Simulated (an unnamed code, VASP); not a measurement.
MnS: VASP beside the unnamed code

POSCAR

```
MnS
1.0
    3.9865930000      0.0000000000      0.0000000000
   -1.9932960000      3.4524930000      0.0000000000
    0.0000000000      0.0000000000      6.4308250000
Mn S
2 2
Direct
    0.3333000000      0.6667000000      0.0000000000
    0.6666000000      0.3333000000      0.5000000000
    0.3333000000      0.6667000000      0.3750000000
    0.6666000000      0.3333000000      0.8750000000
```

Contents of INCAR.step1:

```
SYSTEM = MnS
ALGO = Normal ; EDIFF = 1E-4
ENCUT = 600 ; GGA = PE
ISMEAR = -1 ; LASPH = .TRUE.
LCHARG = .FALSE. ; LREAL = .FALSE.
LWAVE = .TRUE. ; NELM = 60
PREC = Accurate ; SIGMA = 0.1
```

INCAR.step2

```
SYSTEM = MnS
ALGO = Normal ; EDIFF = 1E-6
EDIFFG = -0.01 ; ENCUT = 600
IBRION = 2 ; ISIF = 3
ISMEAR = -1 ; ISTART = 1
LASPH = .TRUE. ; LCHARG = .FALSE.
LMIXTAU = .TRUE. ; LREAL = .FALSE.
LWAVE = .FALSE. ; METAGGA = R2SCAN
NELM = 60 ; NSW = 60
PREC = Accurate ; SIGMA = 0.1
```

File KPOINTS:

```
k-points
0
G
  5 5 3
  0 0 0
```

Input for the unnamed code:

```yaml
crystal:
  lattice:
    - [3.986593, 0.0, 0.0]
    - [-1.993296, 3.452493, 0.0]
    - [0.0, 0.0, 6.430825]
  atoms:
    - { symbol: Mn, position: [0.3333, 0.6667, 0.0] }
    - { symbol: Mn, position: [0.6666, 0.3333, 0.5] }
    - { symbol: S, position: [0.3333, 0.6667, 0.375] }
    - { symbol: S, position: [0.6666, 0.3333, 0.875] }
  symmetry: { tolerance: 0.0003 }
kpoints:
  mp_grid: { grid: [5, 5, 3], shift: [0, 0, 0] }
magnetization:
  spin_polarized: false
scf:
  occupations: { method: fermi_dirac }
hamiltonian:
  pseudopotentials: { kind: paw }
  xc: r2scan
basis:
  ecutwfc: 500
output:
  forces: true
  stress: true
  eigenvalues: true
  write_density: true
  write_potential: true
  elf: true
  volumetric_format: npy
relax:
  max_steps: 40
  cell: {}
```

Alike in both runs: task relaxation of cell and atoms; functional r2SCAN; k mesh 5 × 5 × 3; no spin polarisation.

|  | VASP | unnamed code |
| --- | --- | --- |
| version | VASP 6.6.1 | unnamed code |
| potentials or method | VASP PAW PBE potentials, release 64 (Mn_pv, S) | PAW plane waves |
| plane-wave cutoff (eV) | 600 | 500 |
| occupations | fermi-dirac, width 0.1 eV | fermi-dirac |
| valence electrons in the cell | 38 | 42 |

The unnamed code gave:

| Property | Result |
| --- | --- |
| gap on the k mesh at the Fermi level, each at its own relaxed structure (eV) | none |
| relaxed volume (Å³/atom) | 15.15 |
| relaxed length of the cell vector where the two differ most in proportion (Å) | 6.136 |

**Question.** What did VASP give for the same quantities?

**Answer.** gap on the k mesh at the Fermi level, each at its own relaxed structure (eV): none; relaxed volume (Å³/atom): 15.15; relaxed length of the cell vector where the two differ most in proportion (Å): 6.143.

VASP's potentials were made for PBE, not for r2SCAN. A gap of «none» marks a metal or a gap that the smearing closes. VASP's potentials hold 38 valence electrons a cell and the unnamed code's 42, so a difference there can come from the potentials and not from the codes. The unnamed code's warnings: structure snapped to symmetry.

The k mesh is coarse, so the values compare programs but aren't converged. Noted on VASP's run: the volume moved by over 15 %.

Run times:

- unnamed code: 46 s of wall time on 1 thread of an Intel Xeon Platinum 8559C (Emerald Rapids), started by `dft run input.yaml --threads 1 --pin off --max-ram 2560MiB --backend cpu --events-out ev --progress --plain --runs-dir out`.

Each run was timed once on a shared host, so it is rough. The unnamed code's time covers its whole relaxation, of 11 steps. The unnamed code was a development build.
